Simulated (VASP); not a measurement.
**Zr4H: single point with PBE**

Zr4H:

```
Zr H
1.0
     7.13319    0.00000    0.00000
     0.00000    3.78884    3.50497
     0.00000   -3.78884    3.50497
Zr H
8 2
Direct
  0.50000 0.17882 0.60057
  0.00000 0.61936 0.15157
  0.25345 0.10270 0.10270
  0.74724 0.66924 0.66924
  0.50000 0.60057 0.17882
  0.00000 0.15157 0.61936
  0.25276 0.66924 0.66924
  0.74655 0.10270 0.10270
  0.00000 0.53437 0.53437
  0.50000 0.87694 0.87694
```

```json
{
 "Program": "VASP 6.6.1",
 "Task": "single point",
 "Functional": "PBE",
 "Potentials or basis": "VASP PAW PBE potentials, release 64 (Zr_sv, H)",
 "Cutoff": "520 eV",
 "k mesh": "4 × 4 × 4",
 "Occupations": "gaussian, width 0.1 eV",
 "Spin": "no spin polarisation"
}
```

The pressure is 0.6 GPa and the largest force is 0.266 eV/Å. The band gap on the k mesh is zero (bands 49 and 50 overlap by 0.63 eV).

Forces on the atoms (eV/Å):
```
Zr   0.000 -0.200 -0.099
Zr   0.000 -0.181 -0.010
Zr  -0.098  0.000  0.248
Zr  -0.224  0.000 -0.134
Zr   0.000  0.200 -0.099
Zr   0.000  0.181 -0.010
Zr   0.224  0.000 -0.134
Zr   0.098  0.000  0.248
H    0.000  0.000 -0.021
H    0.000  0.000  0.013
```

Stress tensor (GPa, compression positive):
```
-0.81  0.00  0.00
 0.00  1.17  0.00
 0.00  0.00  1.36
```

Levels at points of the mesh, in eV from the Fermi level:
```csv
k point,band 45,band 46,band 47,band 48,band 49,band 50,band 51,band 52,band 53,band 54
"(0.00, 0.00, 0.00)",-0.73,-0.54,-0.35,-0.13,0.30,0.35,0.66,0.77,1.03,1.24
"(0.50, 0.00, 0.00)",-0.77,-0.64,-0.26,0.06,0.19,0.26,0.32,0.74,1.20,1.24
"(0.00, 0.50, 0.00)",-0.56,-0.37,-0.24,-0.20,0.02,0.10,0.13,0.20,0.30,0.72
"(0.50, 0.50, 0.00)",-0.90,-0.78,-0.68,-0.67,-0.30,-0.20,-0.02,0.03,0.04,0.12
"(0.00, 0.50, 0.50)",-0.49,-0.39,-0.20,-0.13,0.42,0.56,0.99,1.12,1.19,1.19
"(0.50, 0.50, 0.50)",-0.38,-0.27,-0.13,-0.10,-0.02,0.06,0.09,0.29,0.32,0.54
```

It took 3.1 min on 1 thread of Intel(R) Xeon(R) 6975P-C (Granite Rapids), with other jobs on the host, peak memory 0.37 GiB.
